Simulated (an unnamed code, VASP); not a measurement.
One calculation of Cu, two programs

```
CELL_PARAMETERS angstrom
1.21846 -3.97638 0.00000
1.21846 3.97638 0.00000
0.00000 0.00000 2.47550
ATOMIC_POSITIONS crystal
Cu 0.86613 0.13387 0.75000
Cu 0.13387 0.86613 0.25000
```

Alike in both runs: task single point; functional HF; k mesh 6 × 6 × 6; occupations fermi-dirac, width 0.05 eV; no spin polarisation.

|  | VASP | unnamed code |
| --- | --- | --- |
| version | VASP 6.6.1 | unnamed code |
| potentials or method | VASP PAW PBE potentials, release 64 (Cu) | unnamed-code PAW |
| plane-wave cutoff (eV) | 520 | 420 |
| valence electrons in the cell | 22 | 38 |

|  | VASP | unnamed code | unnamed code less VASP |
| --- | --- | --- | --- |
| gap on the k mesh at the Fermi level (eV) | none | none | - |
| pressure (GPa) | 27.3 | 27.3 | +0.04 |
| traceless stress, the component that is largest in VASP (GPa) | -5.90 | -6.14 | -0.240 |
| rms of the force components (eV/Å) | 0.151 | 0.152 | +0.0007 |

VASP's potentials were made for PBE, not for HF. Atom by atom the forces differ by 0.001 eV/Å (rms over components). A gap of «none» marks a metal or a gap that the smearing closes. VASP's potentials hold 22 valence electrons a cell and the unnamed code's 38, so a difference there can come from the potentials and not from the codes.

The k mesh is coarse, so the values compare programs but aren't converged. Noted on the unnamed code's run: Pulay correction over one GPa.

Cost of the runs:

|  | VASP | unnamed code |
| --- | --- | --- |
| wall time | not given | 118 s |
| run on | 2 cores (one MPI rank each) | 2 threads |
| processor | Intel Xeon Platinum 8488C (Sapphire Rapids) | AMD EPYC 7R13 (Zen 3) |
| GPUs | none | 1 NVIDIA H100 GPU |
| launch command | `mpirun -np 2 vasp_std > vasp.out` | not recorded |

Each time is that of a single run on a host shared with other jobs, which can slow it. A time includes anything else that the run computed. The unnamed code was a development build.
